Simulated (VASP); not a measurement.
# Ge (Imma) in VASP: single point with PBE

Aim: the single point of Ge with PBE.

Everything below comes from runs of VASP 6.6.1. Logs are shortened: lines on timing, memory, paths and dates and some standing lists are left out, and cuts for length are marked.

## Step 1: The cell of the first run

The structure is orthorhombic, space group Imma (No. 74). Conventional cell: a = 4.033 Å, b = 4.079 Å, c = 5.777 Å, α = 90.00°, β = 90.00°, γ = 90.00°. Within 3.3 Å of Ge (site symmetry mm2) lie 4 Ge at 2.49 Å.

## Step 2: Single point, PBE (strained cell)

Input file INCAR:

```
SYSTEM = Ge
PREC     = Accurate       ! precision mode
ENCUT    = 500            ! plane-wave cutoff, eV
EDIFF    = 1E-6           ! SCF threshold, eV
ISMEAR   = 0              ! smearing method
SIGMA    = 0.1            ! smearing width, eV
LREAL    = .False.        ! projectors in reciprocal space
LASPH    = .True.         ! aspherical terms in the spheres
NELM     = 120            ! most SCF steps
ALGO     = Normal         ! electronic algorithm
ISIF     = 2              ! what is computed and relaxed
LWAVE    = .False.        ! write WAVECAR
LCHARG   = .False.        ! write CHGCAR
GGA      = PE             ! functional
NBANDS   = 21             ! bands
GGA_COMPAT= .False.
```

Input file KPOINTS:

```
Automatic mesh
0
Gamma
  10 10 10
  0 0 0
```

Input file POSCAR:

```
Ge
1.0
   -0.0160950485      2.8680441975      2.8885624036
    2.8680441975     -0.0160950485      2.8885624036
    2.8519491490      2.8519491490      0.0000000000
Ge
2
Direct
   -0.0007489232     -0.0007489232      0.0007489232
    0.2507489232      0.2507489232      0.2492510768
```

Potentials or basis: VASP PAW PBE potentials, release 64 (Ge_d).

On the command line:

```sh
$ cat potpaw_PBE.64/Ge_d/POTCAR > POTCAR
$ mpirun -np 1 vasp_std > vasp.out
```

OUTCAR:

```text
SYSTEM = Ge
   PREC = Accurate
   ENCUT = 500
   EDIFF = 1E-6
   ISMEAR = 0
   LREAL = .False.
   LASPH = .True.
   NELM = 120
   ISIF = 2
   GGA = PE

 ion  position               nearest neighbor table
   1  0.999  0.999  0.001-   2 2.49   2 2.49   2 2.49   2 2.49
   2  0.251  0.251  0.249-   1 2.49   1 2.49   1 2.49   1 2.49

  LATTYP: Found a body centered orthorhombic cell.
 ALAT       =     4.0332651657
 B/A-ratio  =     1.0112870515
 C/A-ratio  =     1.4323692021

  Lattice vectors:

 A1 = (   0.0160950485,  -2.8680441975,  -2.8885624036)
 A2 = (  -0.0160950485,   2.8680441975,  -2.8885624036)
 A3 = (   2.8680441975,  -0.0160950485,   2.8885624036)

Analysis of symmetry for initial positions (statically):
=====================================================================
 Subroutine PRICEL returns:
 Original cell was already a primitive cell.

 Routine SETGRP: Setting up the symmetry group for a
 body centered orthorhombic supercell.

 Subroutine GETGRP returns: Found  8 space group operations
 (whereof  4 operations were pure point group operations)
 out of a pool of  8 trial point group operations.

The static configuration has the point symmetry C_2v.
 The point group associated with its full space group is D_2h.

Analysis of symmetry for dynamics (positions and initial velocities):
=====================================================================
 Subroutine PRICEL returns:
 Original cell was already a primitive cell.

 Routine SETGRP: Setting up the symmetry group for a
 body centered orthorhombic supercell.

 Subroutine GETGRP returns: Found  8 space group operations
 (whereof  4 operations were pure point group operations)
 out of a pool of  8 trial point group operations.

The dynamic configuration has the point symmetry C_2v.
 The point group associated with its full space group is D_2h.

 Subroutine INISYM returns: Found  8 space group operations
 (whereof  4 operations are pure point group operations),
 and found     1 'primitive' translations

----------------------------------------------------------------------------------------

                                     Primitive cell

  volume of cell :      47.5193

  direct lattice vectors                    reciprocal lattice vectors
    -0.016095049  2.868044198  2.888562404    -0.173361949  0.173361949  0.173096485
     2.868044198 -0.016095049  2.888562404     0.173361949 -0.173361949  0.173096485
     2.851949149  2.851949149  0.000000000     0.175318694  0.175318694 -0.173096485

  length of vectors
     4.070593240  4.070593240  4.033265166     0.300118516  0.300118516  0.302383336

  position of ions in fractional coordinates (direct lattice)
     0.999251077  0.999251077  0.000748923
     0.250748923  0.250748923  0.249251077

  ion indices of the primitive-cell ions
   primitive index   ion index
                 1           1
                 2           2

----------------------------------------------------------------------------------------

 KPOINTS: Automatic mesh

Automatic generation of k-mesh.
 Grid dimensions read from file:
 generate k-points for:   10   10   10

 Generating k-lattice:

  Cartesian coordinates                     Fractional coordinates (reciprocal lattice)
    -0.017336195  0.017336195  0.017309649     0.100000000  0.000000000  0.000000000
     0.017336195 -0.017336195  0.017309649     0.000000000  0.100000000  0.000000000
     0.017531869  0.017531869 -0.017309649     0.000000000  0.000000000  0.100000000

  Length of vectors
     0.030011852  0.030011852  0.030238334

  Shift w.r.t. Gamma in fractional coordinates (k-lattice)
     0.000000000  0.000000000  0.000000000

 Subroutine IBZKPT returns following result:
 ===========================================

 Found    171 irreducible k-points:

 Following reciprocal coordinates:
            Coordinates               Weight
  0.000000  0.000000  0.000000      1.000000
  0.100000  0.000000  0.000000      4.000000
  0.200000  0.000000  0.000000      4.000000
  0.300000  0.000000  0.000000      4.000000
  0.400000  0.000000  0.000000      4.000000
  0.500000  0.000000  0.000000      2.000000
[... 16 lines left out ...]
  0.300000  0.300000  0.000000      2.000000
  0.400000  0.300000  0.000000      4.000000
 [... further k-points ...]
   k-points           NKPTS =    171   k-points in BZ     NKDIM =    171   number of bands    NBANDS=     21
   number of dos      NEDOS =    301   number of ions     NIONS =      2
   total plane-waves  NPLWV =  27000
   dimension x,y,z NGX =    30 NGY =   30 NGZ =   30
   dimension x,y,z NGXF=    60 NGYF=   60 NGZF=   60
   ions per type =               2
   NGX,Y,Z   is equivalent  to a cutoff of  12.25, 12.25, 12.37 a.u.
   NGXF,Y,Z  is equivalent  to a cutoff of  24.50, 24.50, 24.73 a.u.
 SYSTEM =  Ge
   PREC   = accura    normal or accurate (medium, high low for compatibility)
   ISTART =      0    job   : 0-new  1-cont  2-samecut
   ICHARG =      2    charge: 1-file 2-atom 10-const
   ISPIN  =      1    spin polarized calculation?
   LNONCOLLINEAR =      F non collinear calculations
   LSORBIT =      F    spin-orbit coupling
   LASPH  =      T    aspherical Exc in radial PAW
   ENCUT  =  500.0 eV  36.75 Ry    6.06 a.u.   7.42  7.42  7.35*2*pi/ulx,y,z
   NELM   =    120;   NELMIN=  2; NELMDL= -5     # of ELM steps
   EDIFF  = 0.1E-05   stopping-criterion for ELM
   LREAL  =      F    real-space projection
   EDIFFG = 0.1E-04   stopping-criterion for IOM
   NSW    =      0    number of steps for IOM
   IBRION =     -1    ionic relax: 0-MD 1-quasi-New 2-CG
   NFREE  =      0    steps in history (QN), initial steepest desc. (CG)
   ISIF   =      2    stress and relaxation
   ISYM   =      2    0-nonsym 1-usesym 2-fastsym
   POTIM  = 0.5000    time-step for ionic-motion
   TEBEG  =    0.0;   TEEND  =   0.0 temperature during run
   PSTRESS=    0.0 pullay stress
   NELECT =      28.0000    total number of electrons
   NUPDOWN=      -1.0000    fix difference up-down
   EMIN   =  10.00;   EMAX   =-10.00  energy-range for DOS
   EFERMI =   0.00;   METHOD = LEGACY
   ISMEAR =     0;   SIGMA  =   0.10  broadening in eV -4-tet -1-fermi 0-gaus
   EFERMI_NEDOS =   21; number of points for ismear=-14 and -15
   IALGO  =     38    algorithm
   IMIX   =      4    mixing-type and parameters
     AMIX     =   0.40;   BMIX     =  1.00
     AMIX_MAG =   1.60;   BMIX_MAG =  1.00
  volume/ion in A,a.u.               =      23.76       160.34
  Fermi-wavevector in a.u.,A,eV,Ry     =   1.372474  2.593601 25.629104  1.883686
  Thomas-Fermi vector in A             =   2.498078
   LORBIT       =      0    0 simple, 1 ext, 2 COOP (PROOUT), +10 PAW based schemes
   GGA     = PE    functional components
   LHFCALC =     F    Hartree Fock is set to
   AEXX    =    0.0000 exact exchange contribution
   IVDW    =     0    specifies the selected vdW correction
   LEPSILON=     F    determine dielectric tensor
   LRPA    =     F    only Hartree local field effects (RPA)
 non-spin polarized calculation
 Gauss-broadening in eV      SIGMA  =   0.10
  energy-cutoff  :      500.00
  volume of cell :       47.52
 maximum number of plane-waves:      1243
 NGX is ok and might be reduce to    30
   NGX = 15   NGY = 15   NGZ = 15

 number of electron      27.9999984 magnetization

 Free energy of the ion-electron system (eV)
  ---------------------------------------------------
  ext. energy  EPLUGINS =         0.00000000
  ---------------------------------------------------
  free energy    TOTEN  =        -9.03192984 eV

  energy without entropy =       -9.03148132  energy(sigma->0) =       -9.03170558

 E-fermi :   4.5017     XC(G=0):  -9.6975

 val. band max:        4.4960976634   @ k =   0.0000   0.0000   0.0000
 cond. band min:       4.5049920510   @ k =   0.0000   0.0000   0.0000
 fundamental gap:      0.0088943876
 Fermi energy:         4.5017043162

 k-point     1 :       0.0000    0.0000    0.0000
  band No.  band energies     occupation
      1     -20.2241      2.00000
      2     -20.2192      2.00000
      3     -20.2170      2.00000
      4     -20.1877      2.00000
      5     -20.1874      2.00000
      6     -20.0052      2.00000
[... 13 lines left out ...]
     20      13.8169      0.00000
     21      13.9577      0.00000

 k-point     2 :       0.1000    0.0000    0.0000
  band No.  band energies     occupation
      1     -20.2286      2.00000
      2     -20.2239      2.00000
      3     -20.2163      2.00000
      4     -20.1809      2.00000
      5     -20.1808      2.00000
      6     -20.0111      2.00000
[... 13 lines left out ...]
     20      13.1620      0.00000
     21      13.3021      0.00000

 k-point     3 :       0.2000    0.0000    0.0000
  band No.  band energies     occupation
      1     -20.2361      2.00000
      2     -20.2319      2.00000
      3     -20.2131      2.00000
      4     -20.1687      2.00000
      5     -20.1686      2.00000
      6     -20.0207      2.00000
[... 13 lines left out ...]
     20      12.6849      0.00000
     21      12.8195      0.00000

 k-point     4 :       0.3000    0.0000    0.0000
  band No.  band energies     occupation
      1     -20.2416      2.00000
      2     -20.2376      2.00000
      3     -20.2090      2.00000
      4     -20.1589      2.00000
      5     -20.1582      2.00000
      6     -20.0286      2.00000
[... 13 lines left out ...]
     20      13.0269      0.00000
     21      13.1487      0.00000

 k-point     5 :       0.4000    0.0000    0.0000
  band No.  band energies     occupation
      1     -20.2443      2.00000
      2     -20.2404      2.00000
      3     -20.2056      2.00000
      4     -20.1537      2.00000
      5     -20.1521      2.00000
      6     -20.0333      2.00000
[... 13 lines left out ...]
     20      14.1817      0.00000
     21      14.2908      0.00000

 k-point     6 :       0.5000    0.0000    0.0000
  band No.  band energies     occupation
      1     -20.2451      2.00000
      2     -20.2412      2.00000
      3     -20.2043      2.00000
      4     -20.1523      2.00000
      5     -20.1503      2.00000
      6     -20.0347      2.00000
[... 13 lines left out ...]
     20      15.0068      0.00000
     21      15.4263      0.00000

 k-point     7 :       0.1000    0.1000    0.0000
  band No.  band energies     occupation
      1     -20.2273      2.00000
      2     -20.2246      2.00000
      3     -20.2206      2.00000
      4     -20.1824      2.00000
      5     -20.1731      2.00000
      6     -20.0255      2.00000
[... 13 lines left out ...]
     20      12.2305      0.00000
     21      14.1216      0.00000
[... 291 lines left out ...]
      1     -20.2593      2.00000
      2     -20.2514      2.00000
      3     -20.1806      2.00000
      4     -20.1357      2.00000
      5     -20.1276      2.00000
      6     -20.0625      2.00000
[... 13 lines left out ...]
     20      13.8230      0.00000
     21      15.1027      0.00000

 k-point    21 :      -0.3000    0.2000    0.0000
  band No.  band energies     occupation
      1     -20.2550      2.00000
      2     -20.2515      2.00000
      3     -20.1823      2.00000
      4     -20.1503      2.00000
      5     -20.1289      2.00000
      6     -20.0578      2.00000
[... 13 lines left out ...]
     20      13.5723      0.00000
     21      15.5492      0.00000

 k-point    22 :      -0.2000    0.2000    0.0000
  band No.  band energies     occupation
      1     -20.2487      2.00000
      2     -20.2458      2.00000
      3     -20.1942      2.00000
      4     -20.1605      2.00000
      5     -20.1401      2.00000
      6     -20.0490      2.00000
[... 13 lines left out ...]
     20      14.0783      0.00000
     21      14.5758      0.00000

 k-point    23 :       0.3000    0.3000    0.0000
  band No.  band energies     occupation
      1     -20.2443      2.00000
      2     -20.2393      2.00000
      3     -20.2203      2.00000
      4     -20.1458      2.00000
      5     -20.1085      2.00000
      6     -20.0992      2.00000
[... 13 lines left out ...]
     20      15.4008      0.00000
     21      15.4359      0.00000

 k-point    24 :       0.4000    0.3000    0.0000
  band No.  band energies     occupation
      1     -20.2487      2.00000
      2     -20.2483      2.00000
      3     -20.2059      2.00000
      4     -20.1327      2.00000
      5     -20.1155      2.00000
      6     -20.0926      2.00000
[... 13 lines left out ...]
     20      15.8287      0.00000
     21      16.1186      0.00000

 [... further k-points ...]

------------------------ aborting loop because EDIFF is reached ----------------------------------------

  FORCE on cell =-STRESS in cart. coord.  units (eV):
  Direction    XX          YY          ZZ          XY          YZ          ZX
  --------------------------------------------------------------------------------------
  -------------------------------------------------------------------------------------
  Total        0.1300217      0.1300217     -0.0146932      0.1758655      0.0000000      0.0000000
  in kB        4.3838592      4.3838592     -0.4954018      5.9295482      0.0000000      0.0000000
  external PRESSURE =       2.7574388 kB  Pullay stress =       0.0000000 kB

 VOLUME and BASIS-vectors are now :
 -----------------------------------------------------------------------------
  energy-cutoff  :      500.00
  volume of cell :       47.52
      direct lattice vectors                 reciprocal lattice vectors
    -0.016095049  2.868044198  2.888562404    -0.173361949  0.173361949  0.173096485
     2.868044198 -0.016095049  2.888562404     0.173361949 -0.173361949  0.173096485
     2.851949149  2.851949149  0.000000000     0.175318694  0.175318694 -0.173096485

 POSITION                                       TOTAL-FORCE (eV/Angst)
 -----------------------------------------------------------------------------------
      2.85195      2.85195      5.77280         0.000000      0.000000      0.000799
      1.42597      1.42597      1.44861         0.000000      0.000000     -0.000799
 -----------------------------------------------------------------------------------
    total drift:                               -0.000000     -0.000000     -0.000000

  FREE ENERGIE OF THE ION-ELECTRON SYSTEM (eV)
  ---------------------------------------------------
  free  energy   TOTEN  =        -9.0319298391 eV

  energy  without entropy=       -9.0314813177  energy(sigma->0) =       -9.03170558
```

Run time: 1.8 min. Hardware: 1 thread of Intel Xeon (Emerald Rapids), shared host; peak memory 0.26 GiB.

What came out:

```
Free energy            : -9.0319 eV
Pressure               : 0.3 GPa
Band gap on the k mesh : 0.01 eV (least direct gap 0.09 eV)
```

Caveat: the cell differs from its parent crystal (strained cell); the smearing spreads over this small gap. A k mesh can miss the band edges.
